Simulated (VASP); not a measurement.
Here is a VASP 6.6.1 calculation.

The input INCAR:

```
  PREC = Accurate
  ENCUT = 520
  EDIFF = 1E-6
  ISMEAR = 0
  SIGMA = 0.1
  LREAL = F
  LASPH = T
  NELM = 150
  ALGO = Normal
  ISIF = 2
  LWAVE = F
  LCHARG = F
  ISPIN = 2
  MAGMOM = 0 1 0 0 0 0 0 0 0 0 0 0 0 0
  LORBIT = 11
  LMAXMIX = 4
  GGA = PE
  NBANDS = 56
```

KPOINTS

```
Automatic mesh
0
Gamma
  4 4 4
```

The input POSCAR:

```
AgRuC6N6
1.0
    0.0000000000      5.1860000000      5.1860000000
    5.1860000000      0.0000000000      5.1860000000
    5.1860000000      5.1860000000      0.0000000000
Ag Ru C N
1 1 6 6
Direct
    0.5000000000      0.5000000000      0.5000000000
    0.0000000000      0.0000000000      0.0000000000
    0.8172001500      0.1827998500      0.1827998500
    0.1827998500      0.8172001500      0.1827998500
    0.1827998500      0.1827998500      0.8172001500
    0.1827998500      0.8172001500      0.8172001500
    0.8172001500      0.1827998500      0.8172001500
    0.8172001500      0.8172001500      0.1827998500
    0.7043964500      0.2956035500      0.2956035500
    0.2956035500      0.7043964500      0.2956035500
    0.2956035500      0.2956035500      0.7043964500
    0.2956035500      0.7043964500      0.7043964500
    0.7043964500      0.2956035500      0.7043964500
    0.7043964500      0.7043964500      0.2956035500
```

Potentials or basis: VASP PAW PBE potentials, release 64 (Ag, Ru_pv, C, N).

The run is started by

```console
$ cat potpaw_PBE.64/Ag/POTCAR potpaw_PBE.64/Ru_pv/POTCAR potpaw_PBE.64/C/POTCAR potpaw_PBE.64/N/POTCAR > POTCAR
$ mpirun -np 1 vasp_std > vasp.out
```

Task: Predict the largest force.

Result: 2.418 eV/Å.

Task: Predict the net moment.

Result: 0.00 μB per cell.

Task: What does it give for the pressure?

Result: 7.5 GPa.

Forces on the atoms (eV/Å):
```
Ag   0.000  0.000  0.000
Ru   0.000  0.000  0.000
C    2.418  0.000  0.000
C    0.000  2.418  0.000
C    0.000  0.000  2.418
C   -2.418  0.000  0.000
C    0.000 -2.418  0.000
C    0.000  0.000 -2.418
N    0.559  0.000  0.000
N    0.000  0.559  0.000
N    0.000  0.000  0.559
N   -0.559  0.000  0.000
N    0.000 -0.559  0.000
N    0.000  0.000 -0.559
```

Caveat: the cell stands under pressure; forces of over 1 eV/Å act on the atoms, so gaps and moduli don't describe the material at rest.

Time and hardware: a run of the PBE single point behind this (14 atoms in its input) took 13 min (wall time) on one MPI rank of Intel Xeon 8481C. The host was shared with other jobs, which can slow a run.
